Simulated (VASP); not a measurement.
Input of a VASP 6.6.1 run:

The input INCAR:

```
PREC = Accurate
ENCUT = 600
EDIFF = 1E-7
ISMEAR = 0
SIGMA = 0.02
LREAL = F
LASPH = T
NELM = 120
ALGO = Normal
ISIF = 3
LWAVE = F
LCHARG = F
GGA = PE
IBRION = 2
NSW = 70
EDIFFG = -0.004
PSTRESS = 300.0
GGA_COMPAT = F
NELMIN = 4
```

The input KPOINTS:

```
regular mesh
0
Gamma
  16 16 16
```

Contents of POSCAR:

```
SiC
1.0
    0.0000000000      2.0294771758      2.0294771758
    2.0294771758      0.0000000000      2.0294771758
    2.0294771758      2.0294771758      0.0000000000
Si C
1 1
Direct
    0.0000000000      0.0000000000      0.0000000000
    0.2500000000      0.2500000000      0.2500000000
```

Potentials or basis: VASP PAW PBE potentials, release 64 (Si, C).

Launch:

```bash
$ cat potpaw_PBE.64/Si/POTCAR potpaw_PBE.64/C/POTCAR > POTCAR
$ mpirun -np 1 vasp_std > vasp.out
```

What does it give for the relaxed cell?

a = 2.982 Å, b = 2.982 Å, c = 2.982 Å, α = 60.00°, β = 60.00°, γ = 60.00°.

What does it give for the space group after relaxing (to 0.1 Å)?

F-43m (No. 216).

What does it give for the band gap on the k mesh?

1.26 eV (least direct gap 4.63 eV).

The path:
```tsv
step	energy change (eV)	largest force (eV/Å)	pressure (GPa)	volume (Å³)
1	0.0000	0.0000	74.70	16.72
2	-0.7203	0.0000	-16.27	23.02
3	-0.6621	0.0000	27.79	18.87
4	-0.6408	0.0000	29.78	18.76
5	-0.6328	0.0000	30.51	18.71
6	-0.6330	0.0000	30.49	18.71
7	-0.6335	0.0000	30.45	18.72
8	-0.6335	0.0000	30.45	18.72
9	-0.6335	0.0000	30.45	18.72
10	-0.6335	0.0000	30.44	18.72
11	-0.6336	0.0000	30.44	18.72
12	-0.6337	0.0000	30.43	18.72
13	-0.6339	0.0000	30.41	18.72
14	-0.6342	0.0000	30.38	18.72
15	-0.6350	0.0000	30.31	18.72
16	-0.6365	0.0000	30.17	18.73
17	-0.6395	0.0000	29.90	18.75
18	-0.6384	0.0000	30.00	18.74
```

Caveat: the cell is relaxed towards a set pressure, so the run minimises the enthalpy, not the energy. PBE usually gives volumes a little too large and moduli too small.

Run time: the PBE cell relaxation behind this (2 atoms in its input) took 91 s of wall time on one MPI rank of Intel Xeon 8481C. The host was shared with other jobs.
